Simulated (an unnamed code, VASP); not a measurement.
## MgO in VASP and in the unnamed code

```
Mg O
1.0
    -4.25361    4.25361    4.25361
     4.25361   -4.25361    4.25361
     4.25361    4.25361   -4.25361
Mg O
16 16
Direct
  0.00000 0.00000 0.00000
  0.00000 0.25000 0.75000
  0.00000 0.50000 0.50000
  0.00000 0.75000 0.25000
  0.25000 0.00000 0.75000
  0.25000 0.25000 0.50000
  0.25000 0.50000 0.25000
  0.25000 0.75000 0.00000
  0.50000 0.00000 0.50000
  0.50000 0.25000 0.25000
  0.50000 0.50000 0.00000
  0.50000 0.75000 0.75000
  0.75000 0.00000 0.25000
  0.75000 0.25000 0.00000
  0.75000 0.50000 0.75000
  0.75000 0.75000 0.50000
  0.00000 0.00000 0.50000
  0.00000 0.25000 0.25000
  0.00000 0.50000 0.00000
  0.00000 0.75000 0.75000
  0.25000 0.00000 0.25000
  0.25000 0.25000 0.00000
  0.25000 0.50000 0.75000
  0.25000 0.75000 0.50000
  0.50000 0.00000 0.00000
  0.50000 0.25000 0.75000
  0.50000 0.50000 0.50000
  0.50000 0.75000 0.25000
  0.75000 0.00000 0.75000
  0.75000 0.25000 0.50000
  0.75000 0.50000 0.25000
  0.75000 0.75000 0.00000
```

Alike in both runs: task single point; functional PBE; k mesh 1 × 1 × 1; occupations fermi-dirac, width 0.01 eV; no spin polarisation.

|  | VASP | unnamed code |
| --- | --- | --- |
| version | VASP 6.6.1 | unnamed code |
| potentials or method | VASP PAW PBE potentials, release 64 (Mg, O) | plane-wave PAW DFT |
| plane-wave cutoff (eV) | 600 | 420 |
| valence electrons in the cell | 128 | 256 |

```csv
,VASP,unnamed code,unnamed code less VASP
gap on the k mesh at the Fermi level (eV),4.43,4.44,+0.016
```

With one functional, cell and mesh, what is left measures potentials, basis and numerics. VASP's potentials hold 128 valence electrons a cell and the unnamed code's 256, so a difference there can come from the potentials and not from the codes.

The k mesh is coarse, so the values compare programs but aren't converged.

Cost of the runs:

|  | VASP | unnamed code |
| --- | --- | --- |
| wall time | not given | 1.8 s |
| run on | 1 core | 2 threads |
| processor | Intel Xeon 8259CL | AMD EPYC 7R13 (Zen 3) |
| GPUs | none | 1 NVIDIA H100 GPU |
| launch command | `mpirun -np 1 vasp_gam > vasp.out` | not recorded |

Each time is that of a single run on a host shared with other jobs, which can slow it. A run may also have computed things that aren't shown. The unnamed code was a development build. These times show the scale of the cost.
